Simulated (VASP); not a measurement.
**MoS2: single point with PBE**

The system is MoS2.

```
Mo S
1.0
     3.16900    0.00000    0.00000
    -1.58450    2.74443    0.00000
     0.00000    0.00000   12.32400
Mo S
2 4
Direct
  0.33333 0.66667 0.25000
  0.66667 0.33333 0.75000
  0.33333 0.66667 0.62300
  0.66667 0.33333 0.12300
  0.33333 0.66667 0.87700
  0.66667 0.33333 0.37700
```

```yaml
Program: VASP 6.6.1
Task: single point
Functional: PBE
Potentials_or_basis: VASP PAW PBE potentials, release 64 (Mo_sv, S)
Cutoff: 500 eV
k_mesh: 8 × 8 × 2
Occupations: fermi-dirac, width 0.02 eV
Spin: collinear spin
Starting_moments: "[1.0, 1.0, 0.0, 0.0, 0.0, 0.0] μB"
Dipole_correction: no
Further_INCAR_settings: ALGO = Normal; EDIFF = 1e-06; NBANDS = 39
```

* Pressure: 1.9 GPa
* Largest force: 0.077 eV/Å
* Band gap on the k mesh: 0.99 eV (least direct gap 1.94 eV)
* Net moment: 0.00 μB per cell
* Valence electrons inside the program's atomic spheres: Mo 12.45; S 3.70

Forces on the atoms (eV/Å):
```
Mo   0.000  0.000  0.000
Mo   0.000  0.000  0.000
S    0.000  0.000  0.077
S    0.000  0.000  0.077
S    0.000  0.000 -0.077
S    0.000  0.000 -0.077
```

Stress tensor (GPa, compression positive):
```
1.74 0.00 0.00
0.00 1.74 0.00
0.00 0.00 2.10
```

Levels at points of the mesh, in eV from the valence-band top:
Spin up:
```
           k point  band 23  band 24  band 25  band 26  band 27  band 28  band 29  band 30
(0.00, 0.00, 0.00)    -2.12    -1.18    -1.14     0.00     2.11     2.11     2.14     2.14
(0.50, 0.00, 0.00)    -1.72    -1.52    -1.39    -1.27     1.61     1.66     2.01     2.27
(0.00, 0.00, 0.50)    -2.14    -2.14    -0.26    -0.26     2.11     2.11     2.11     2.11
(0.50, 0.00, 0.50)    -1.62    -1.62    -1.32    -1.32     1.64     1.64     2.15     2.15
```
Spin down:
```csv
k point,band 22,band 23,band 24,band 25,band 26,band 27,band 28,band 29,band 30,band 31
"(0.00, 0.00, 0.00)",-2.12,-2.12,-1.18,-1.14,0.00,2.11,2.11,2.14,2.14,2.27
"(0.50, 0.00, 0.00)",-2.48,-1.72,-1.52,-1.39,-1.27,1.61,1.66,2.01,2.27,2.87
"(0.00, 0.00, 0.50)",-2.14,-2.14,-2.14,-0.26,-0.26,2.11,2.11,2.11,2.11,2.37
"(0.50, 0.00, 0.50)",-2.62,-1.62,-1.62,-1.32,-1.32,1.64,1.64,2.15,2.15,3.24
```

Wall time 4.6 min on 1 thread of Oxide Virtual Turin-like Processor, with other jobs on the host, peak memory 0.28 GiB.

Caveat: this functional lacks dispersion, which binds layers or chains, so the pressure and a relaxed spacing across them are unreliable. A k mesh can miss the band edges.
